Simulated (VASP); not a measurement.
# Rb (Fm-3m) in VASP: single point with r2SCAN

Aim: the single point of Rb with r2SCAN.

Everything below comes from runs of VASP 6.6.1. Logs are shortened: lines on timing, memory, paths and dates and some standing lists are left out, and cuts for length are marked.

## Step 1: The cell of the first run

The structure is cubic, space group Fm-3m (No. 225). Conventional cell: a = 7.258 Å, b = 7.258 Å, c = 7.258 Å, α = 90.00°, β = 90.00°, γ = 90.00°.

This isn't the form of Rb at room conditions, which is bcc.

## Step 2: Single point, r2SCAN

Contents of POSCAR:

```
Rb
1.0
    0.0000000000      3.6292040263      3.6292040263
    3.6292040263      0.0000000000      3.6292040263
    3.6292040263      3.6292040263      0.0000000000
Rb
1
Direct
    0.0000000000      0.0000000000      0.0000000000
```

Contents of INCAR.step1:

```
SYSTEM = Rb
PREC = Accurate
ENCUT = 550
ISMEAR = -1
SIGMA = 0.1
LREAL = .False.
LASPH = .True.
NELM = 120
NBANDS = 10
GGA = PE
ALGO = Normal
EDIFF = 1E-5
LWAVE = .True.
LCHARG = .False.
GGA_COMPAT = .False.
```

Contents of INCAR.step2:

```
SYSTEM = Rb
PREC = Accurate
ENCUT = 550
EDIFF = 1E-6
ISMEAR = -1
SIGMA = 0.1
LREAL = .False.
LASPH = .True.
NELM = 120
ALGO = Normal
ISIF = 2
LWAVE = .False.
LCHARG = .False.
METAGGA = R2SCAN
LMIXTAU = .True.
NBANDS = 10
ISTART = 1
GGA_COMPAT = .False.
```

Contents of KPOINTS:

```
Automatic mesh
0
Gamma
  4 4 4
  0 0 0
```

Potentials or basis: VASP PAW PBE potentials, release 64 (Rb_sv).

Started as:

```bash
cat potpaw_PBE.64/Rb_sv/POTCAR > POTCAR
cp INCAR.step1 INCAR
mpirun -np 1 vasp_std > vasp.out
cp INCAR.step2 INCAR
mpirun -np 1 vasp_std > vasp.out
```

OUTCAR:

```text
SYSTEM = Rb
   PREC = Accurate
   ENCUT = 550
   EDIFF = 1E-6
   ISMEAR = -1
   LREAL = .False.
   LASPH = .True.
   NELM = 120
   ISIF = 2
   METAGGA = R2SCAN
   ISTART = 1

 ion  position               nearest neighbor table
   1  0.000  0.000  0.000-

  LATTYP: Found a face centered cubic cell.
 ALAT       =     7.2584080526

  Lattice vectors:

 A1 = (   0.0000000000,   3.6292040263,   3.6292040263)
 A2 = (   3.6292040263,   0.0000000000,   3.6292040263)
 A3 = (   3.6292040263,   3.6292040263,   0.0000000000)

Analysis of symmetry for initial positions (statically):
=====================================================================
 Subroutine PRICEL returns:
 Original cell was already a primitive cell.

 Routine SETGRP: Setting up the symmetry group for a
 face centered cubic supercell.

 Subroutine GETGRP returns: Found 48 space group operations
 (whereof 48 operations were pure point group operations)
 out of a pool of 48 trial point group operations.

The static configuration has the point symmetry O_h .

Analysis of symmetry for dynamics (positions and initial velocities):
=====================================================================
 Subroutine PRICEL returns:
 Original cell was already a primitive cell.

 Routine SETGRP: Setting up the symmetry group for a
 face centered cubic supercell.

 Subroutine GETGRP returns: Found 48 space group operations
 (whereof 48 operations were pure point group operations)
 out of a pool of 48 trial point group operations.

The dynamic configuration has the point symmetry O_h .

 Subroutine INISYM returns: Found 48 space group operations
 (whereof 48 operations are pure point group operations),
 and found     1 'primitive' translations

----------------------------------------------------------------------------------------

                                     Primitive cell

  volume of cell :      95.6014

  direct lattice vectors                    reciprocal lattice vectors
     0.000000000  3.629204026  3.629204026    -0.137771257  0.137771257  0.137771257
     3.629204026  0.000000000  3.629204026     0.137771257 -0.137771257  0.137771257
     3.629204026  3.629204026  0.000000000     0.137771257  0.137771257 -0.137771257

  length of vectors
     5.132469555  5.132469555  5.132469555     0.238626817  0.238626817  0.238626817

  position of ions in fractional coordinates (direct lattice)
     0.000000000  0.000000000  0.000000000

  ion indices of the primitive-cell ions
   primitive index   ion index
                 1           1

----------------------------------------------------------------------------------------

 KPOINTS: Automatic mesh

Automatic generation of k-mesh.
 Grid dimensions read from file:
 generate k-points for:    4    4    4

 Generating k-lattice:

  Cartesian coordinates                     Fractional coordinates (reciprocal lattice)
    -0.034442814  0.034442814  0.034442814     0.250000000  0.000000000  0.000000000
     0.034442814 -0.034442814  0.034442814     0.000000000  0.250000000  0.000000000
     0.034442814  0.034442814 -0.034442814     0.000000000  0.000000000  0.250000000

  Length of vectors
     0.059656704  0.059656704  0.059656704

  Shift w.r.t. Gamma in fractional coordinates (k-lattice)
     0.000000000  0.000000000  0.000000000

 Subroutine IBZKPT returns following result:
 ===========================================

 Found      8 irreducible k-points:

 Following reciprocal coordinates:
            Coordinates               Weight
  0.000000  0.000000  0.000000      1.000000
  0.250000  0.000000  0.000000      8.000000
  0.500000  0.000000  0.000000      4.000000
  0.250000  0.250000  0.000000      6.000000
  0.500000  0.250000  0.000000     24.000000
 -0.250000  0.250000  0.000000     12.000000
  0.500000  0.500000  0.000000      3.000000
 -0.250000  0.500000  0.250000      6.000000
   k-points           NKPTS =      8   k-points in BZ     NKDIM =      8   number of bands    NBANDS=     10
   number of dos      NEDOS =    301   number of ions     NIONS =      1
   total plane-waves  NPLWV =  64000
   dimension x,y,z NGX =    40 NGY =   40 NGZ =   40
   dimension x,y,z NGXF=    80 NGYF=   80 NGZF=   80
   ions per type =               1
   NGX,Y,Z   is equivalent  to a cutoff of  12.96, 12.96, 12.96 a.u.
   NGXF,Y,Z  is equivalent  to a cutoff of  25.91, 25.91, 25.91 a.u.
 SYSTEM =  Rb
   PREC   = accura    normal or accurate (medium, high low for compatibility)
   ISTART =      1    job   : 0-new  1-cont  2-samecut
   ICHARG =      0    charge: 1-file 2-atom 10-const
   ISPIN  =      1    spin polarized calculation?
   LNONCOLLINEAR =      F non collinear calculations
   LSORBIT =      F    spin-orbit coupling
   LASPH  =      T    aspherical Exc in radial PAW
   ENCUT  =  550.0 eV  40.42 Ry    6.36 a.u.   9.81  9.81  9.81*2*pi/ulx,y,z
   NELM   =    120;   NELMIN=  2; NELMDL=  0     # of ELM steps
   EDIFF  = 0.1E-05   stopping-criterion for ELM
   LREAL  =      F    real-space projection
   EDIFFG = 0.1E-04   stopping-criterion for IOM
   NSW    =      0    number of steps for IOM
   IBRION =     -1    ionic relax: 0-MD 1-quasi-New 2-CG
   NFREE  =      0    steps in history (QN), initial steepest desc. (CG)
   ISIF   =      2    stress and relaxation
   ISYM   =      2    0-nonsym 1-usesym 2-fastsym
   POTIM  = 0.5000    time-step for ionic-motion
   TEBEG  =    0.0;   TEEND  =   0.0 temperature during run
   PSTRESS=    0.0 pullay stress
   NELECT =       9.0000    total number of electrons
   NUPDOWN=      -1.0000    fix difference up-down
   EMIN   =  10.00;   EMAX   =-10.00  energy-range for DOS
   EFERMI =   0.00;   METHOD = LEGACY
   ISMEAR =    -1;   SIGMA  =   0.10  broadening in eV -4-tet -1-fermi 0-gaus
   EFERMI_NEDOS =   21; number of points for ismear=-14 and -15
   IALGO  =     38    algorithm
   IMIX   =      4    mixing-type and parameters
     AMIX     =   0.40;   BMIX     =  1.00
     AMIX_MAG =   1.60;   BMIX_MAG =  1.00
  volume/ion in A,a.u.               =      95.60       645.15
  Fermi-wavevector in a.u.,A,eV,Ry     =   0.744734  1.407342  7.546174  0.554628
  Thomas-Fermi vector in A             =   1.840155
   LORBIT       =      0    0 simple, 1 ext, 2 COOP (PROOUT), +10 PAW based schemes
   METAGGA = R2SCAN    functional components
   LHFCALC =     F    Hartree Fock is set to
   AEXX    =    0.0000 exact exchange contribution
   IVDW    =     0    specifies the selected vdW correction
   LEPSILON=     F    determine dielectric tensor
   LRPA    =     F    only Hartree local field effects (RPA)
 non-spin polarized calculation
  energy-cutoff  :      550.00
  volume of cell :       95.60
 maximum number of plane-waves:      2826
   NGX = 19   NGY = 19   NGZ = 19

 number of electron       9.0000000 magnetization

 Free energy of the ion-electron system (eV)
  ---------------------------------------------------
  ext. energy  EPLUGINS =         0.00000000
  ---------------------------------------------------
  free energy    TOTEN  =       -13.89284246 eV

  energy without entropy =      -13.84684585  energy(sigma->0) =      -13.86984416

 E-fermi :   0.0520     XC(G=0):  -5.6035

 val. band max:       -0.3484180146   @ k =  -0.2500   0.2500   0.0000
 cond. band min:       0.1965025864   @ k =   0.5000   0.2500   0.0000
 fundamental gap:      0.5449206009
 Fermi energy:         0.0520246603

 k-point     1 :       0.0000    0.0000    0.0000
  band No.  band energies     occupation
      1     -30.1378      2.00000
      2     -13.6322      2.00000
      3     -13.6322      2.00000
      4     -13.6322      2.00000
      5      -2.0708      2.00000
      6       3.9262      0.00000
      7       3.9262      0.00000
      8       3.9262      0.00000
      9       5.3393      0.00000
     10       5.3393      0.00000

 k-point     2 :       0.2500    0.0000    0.0000
  band No.  band energies     occupation
      1     -30.1362      2.00000
      2     -13.6738      2.00000
      3     -13.6377      2.00000
      4     -13.6377      2.00000
      5      -1.3851      2.00000
      6       2.4462      0.00000
      7       3.9756      0.00000
      8       3.9756      0.00000
      9       5.1342      0.00000
     10       5.1342      0.00000

 k-point     3 :       0.5000    0.0000    0.0000
  band No.  band energies     occupation
      1     -30.1345      2.00000
      2     -13.7146      2.00000
      3     -13.6433      2.00000
      4     -13.6433      2.00000
      5       0.2278      0.29416
      6       0.5074      0.02084
      7       3.6849      0.00000
      8       3.6849      0.00000
      9       5.9133      0.00000
     10       6.0396      0.00000

 k-point     4 :       0.2500    0.2500    0.0000
  band No.  band energies     occupation
      1     -30.1356      2.00000
      2     -13.6721      2.00000
      3     -13.6470      2.00000
      4     -13.6470      2.00000
      5      -1.1668      1.99999
      6       2.6475      0.00000
      7       3.3071      0.00000
      8       4.1227      0.00000
      9       4.1228      0.00000
     10       5.7509      0.00000

 k-point     5 :       0.5000    0.2500    0.0000
  band No.  band energies     occupation
      1     -30.1340      2.00000
      2     -13.7002      2.00000
      3     -13.6646      2.00000
      4     -13.6526      2.00000
      5       0.1965      0.38161
      6       1.3887      0.00000
      7       2.4103      0.00000
      8       4.0728      0.00000
      9       4.4813      0.00000
     10       6.2052      0.00000

 k-point     6 :      -0.2500    0.2500    0.0000
  band No.  band energies     occupation
      1     -30.1346      2.00000
      2     -13.6911      2.00000
      3     -13.6664      2.00000
      4     -13.6433      2.00000
      5      -0.3484      1.96418
      6       1.9413      0.00000
      7       2.3454      0.00000
      8       4.0847      0.00000
      9       5.0309      0.00000
     10       5.5908      0.00000

 k-point     7 :       0.5000    0.5000    0.0000
  band No.  band energies     occupation
      1     -30.1335      2.00000
      2     -13.7095      2.00000
      3     -13.6619      2.00000
      4     -13.6619      2.00000
      5       0.6829      0.00363
      6       1.3292      0.00001
      7       1.9736      0.00000
      8       4.6781      0.00000
      9       4.6781      0.00000
     10       5.4459      0.00000

 k-point     8 :      -0.2500    0.5000    0.2500
  band No.  band energies     occupation
      1     -30.1335      2.00000
      2     -13.6857      2.00000
      3     -13.6857      2.00000
      4     -13.6627      2.00000
      5       1.1679      0.00003
      6       1.5608      0.00000
      7       1.5609      0.00000
      8       2.8207      0.00000
      9       5.8274      0.00000
     10       5.8275      0.00000

------------------------ aborting loop because EDIFF is reached ----------------------------------------

  FORCE on cell =-STRESS in cart. coord.  units (eV):
  Direction    XX          YY          ZZ          XY          YZ          ZX
  --------------------------------------------------------------------------------------
  -------------------------------------------------------------------------------------
  Total        0.0341784      0.0341784      0.0341784      0.0000000      0.0000000     -0.0000000
  in kB        0.5727939      0.5727939      0.5727939      0.0000000      0.0000000     -0.0000000
  external PRESSURE =       0.5727939 kB  Pullay stress =       0.0000000 kB

 VOLUME and BASIS-vectors are now :
 -----------------------------------------------------------------------------
  energy-cutoff  :      550.00
  volume of cell :       95.60
      direct lattice vectors                 reciprocal lattice vectors
     0.000000000  3.629204026  3.629204026    -0.137771257  0.137771257  0.137771257
     3.629204026  0.000000000  3.629204026     0.137771257 -0.137771257  0.137771257
     3.629204026  3.629204026  0.000000000     0.137771257  0.137771257 -0.137771257

 POSITION                                       TOTAL-FORCE (eV/Angst)
 -----------------------------------------------------------------------------------
      0.00000      0.00000      0.00000         0.000000      0.000000      0.000000
 -----------------------------------------------------------------------------------
    total drift:                               -0.000000      0.000000     -0.000000

  FREE ENERGIE OF THE ION-ELECTRON SYSTEM (eV)
  ---------------------------------------------------
  free  energy   TOTEN  =       -13.8928424632 eV

  energy  without entropy=      -13.8468458522  energy(sigma->0) =      -13.86984416
```

It took 50 s on 1 thread of Intel Xeon 8481C, shared host; peak memory 0.25 GiB.

What came out:

```yaml
Free_energy: -13.8928 eV
Pressure: 0.1 GPa
Band_gap_on_the_k_mesh: zero (an odd number of electrons rules out a gap without spin polarisation)
```

Caveat: the k points lie up to 0.37 Å⁻¹ apart, too coarse for converged energies and pressures of a metal; the PAW data sets were made with another functional, which shifts forces and pressure a little.

The gap in the log of VASP goes by the Fermi energy; the results here count the filled bands.